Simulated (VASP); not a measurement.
Wanted: the native input for a VASP 6.6.1 run.

```yaml
Task: relaxation of cell and atoms
Functional: PBE
Potentials_or_basis: VASP PAW PBE potentials, release 64 (Be, Te)
Cutoff: 600 eV
k_mesh: 4 × 4 × 4
Occupations: gaussian, width 0.2 eV
Spin: no spin polarisation
Dipole_correction: no
Further_INCAR_settings: ALGO = Normal; EDIFF = 1e-07; IBRION = 2; EDIFFG = -0.08; NSW = 36; ISIF = 3
```

The structure of Be7Te lies in POSCAR:

```
Be7Te
1.0
   -2.7948341100      2.7948341100      2.7948341100
    2.7948341100     -2.7948341100      2.7948341100
    2.7948341100      2.7948341100     -2.7948341100
Be Te
7 1
Direct
    0.0000000000      0.5000000000      0.5000000000
    0.5000000000      0.5000000000      0.0000000000
    0.5000000000      0.0000000000      0.5000000000
    0.0000000000      0.0000000000      0.5000000000
    0.0000000000      0.5000000000      0.0000000000
    0.5000000000      0.0000000000      0.0000000000
    0.5000000000      0.5000000000      0.5000000000
    0.0000000000      0.0000000000      0.0000000000
```

The cell was generated, and may not be a known phase.

These files were run (other wordings do the same):

INCAR

```
SYSTEM = Be7Te
PREC     = Accurate       ! precision mode
ENCUT    = 600            ! plane-wave cutoff, eV
EDIFF    = 1E-7           ! SCF threshold, eV
ISMEAR   = 0              ! smearing method
SIGMA    = 0.2            ! smearing width, eV
LREAL    = .False.        ! projectors in reciprocal space
LASPH    = .True.         ! aspherical terms in the spheres
NELM     = 120            ! most SCF steps
ALGO     = Normal         ! electronic algorithm
ISIF     = 3              ! what is computed and relaxed
LWAVE    = .False.        ! write WAVECAR
LCHARG   = .False.        ! write CHGCAR
GGA      = PE             ! functional
IBRION   = 2              ! ionic algorithm
NSW      = 36             ! ionic steps
EDIFFG   = -0.08          ! ionic threshold
GGA_COMPAT= .False.      
NELMIN   = 4
```

KPOINTS

```
regular mesh
0
Gamma
  4 4 4
  0 0 0
```

Potentials or basis: VASP PAW PBE potentials, release 64 (Be, Te).

Launch:

```sh
$ cat potpaw_PBE.64/Be/POTCAR potpaw_PBE.64/Te/POTCAR > POTCAR
$ mpirun -np 1 vasp_std > vasp.out
```

It gave:

The relaxed volume is 11.44 Å³/atom, the relaxed cell is a = 4.917 Å, b = 4.917 Å, c = 4.917 Å, α = 109.47°, β = 109.47°, γ = 109.47° and the space group after relaxing (to 0.1 Å) is Im-3m (No. 229). The energy gained by relaxing is 7.8 meV/atom. The ionic steps are 2, the pressure after relaxing is 0.1 GPa and the band gap on the k mesh is zero (bands 10 and 11 overlap by 1.56 eV).

Caveat: the k points lie up to 0.39 Å⁻¹ apart in the final cell, too coarse for converged energies and pressures of a metal; spin-orbit coupling is left out, which moves the levels of the heavy elements.

It took 33 s on 1 thread of Intel(R) Xeon(R) Processor (Emerald Rapids), on a shared host, peak memory 0.24 GiB.
